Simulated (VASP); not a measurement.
Runs of VASP 6.6.1 on TiCo. The structure is that of space group Pm-3m (No. 221), or close to it. The cells are those of the table. 

| task | level | potentials or basis | spin | cell | k mesh | cutoff (eV) | grid for exact exchange (PRECFOCK) | share of exact exchange | gap on the mesh (eV) | pressure (GPa) | moment (μB) | relaxed volume (Å³/atom) |
| --- | --- | --- | --- | --- | --- | --- | --- | --- | --- | --- | --- | --- |
| single point | r2SCAN+rVV10 | VASP PAW PBE potentials, release 64 (Co_sv, Ti_sv) | collinear, ferrimagnetic start | a = 3.217 Å, 2 atoms | 9 × 9 × 9 | 760 | - | - | none | -22.5 | 0.90 | - |
| relaxation of cell and atoms | revPBE+D4 | VASP PAW PBE potentials, release 64 (Co, Ti_sv) | collinear, ferromagnetic start | relaxed from a = 2.986 Å, 2 atoms | 9 × 9 × 9 | 600 | - | - | none | 0.0 | 0.79 | 13.00 |
| single point | revPBE+D4 | VASP PAW PBE potentials, release 64 (Co, Ti_sv) | collinear, ferromagnetic start | a = 2.966 Å, 2 atoms | 9 × 9 × 9 | 520 | - | - | none | -0.7 | 0.79 | - |
| relaxation of cell and atoms | revPBE+D3(BJ) | VASP PAW PBE potentials, release 64 (Co, Ti_sv) | collinear, ferromagnetic start | relaxed from a = 2.986 Å, 2 atoms | 9 × 9 × 9 | 600 | - | - | none | 0.0 | 0.69 | (b) |
| single point | revPBE+D3(BJ) | VASP PAW PBE potentials, release 64 (Co, Ti_sv) | collinear, ferromagnetic start | a = 2.925 Å, 2 atoms | 9 × 9 × 9 | 520 | - | - | none | -0.8 | 0.70 | - |
| relaxation of cell and atoms | BLYP+D3(BJ) | VASP PAW PBE potentials, release 64 (Co, Ti_sv) | collinear, ferromagnetic start | relaxed from a = 2.986 Å, 2 atoms | 9 × 9 × 9 | 600 | - | - | none | -0.1 | 0.59 | 12.41 |
| single point | PBE0 | VASP PAW PBE potentials, release 64 (Co_sv, Ti_sv) | collinear, ferromagnetic start | a = 3.025 Å, 2 atoms | 4 × 4 × 4 | 510 | Normal | 0.25 | none | -6.0 | 0.91 | - |
| single point | BLYP+D3(BJ) | VASP PAW PBE potentials, release 64 (Co, Ti_sv) | collinear, ferromagnetic start | a = 2.918 Å, 2 atoms | 9 × 9 × 9 | 520 | - | - | none | (a) | 0.59 | - |

Alike in all rows: smearing fermi-dirac 0.05 eV.

Problem. Estimate the missing entries.

Solution. (a) -0.3; (b) 12.46.

Caveats: some runs use coarse meshes; the PAW data sets were made with another functional, which shifts forces and pressure a little; the dispersion term is far too large for a dense solid, which distorts pressure and volume (at least some runs); the cell stands under tension (at least some runs).

A gap of «none» marks levels without a gap at the run's occupations.

The runs don't all hold the same shells in valence.

Cost: 8 timed runs behind this (inputs of 2 atoms) needed 25 s to 31 min of wall time each (median 78 s), on one MPI rank of Intel Xeon 6975P-C (Granite Rapids) or Intel Xeon Platinum 8488C (Sapphire Rapids). For example: revPBE+D3(BJ) single point, 25 s; revPBE+D4 single point, 28 s; BLYP+D3(BJ) single point, 32 s; BLYP+D3(BJ) cell relaxation, 1.7 min; revPBE+D4 cell relaxation, 6.3 min; PBE0 single point, 31 min. Launch command: `mpirun -np 1 vasp_std > vasp.out`. This isn't a like-for-like benchmark. The hosts were shared with other jobs.
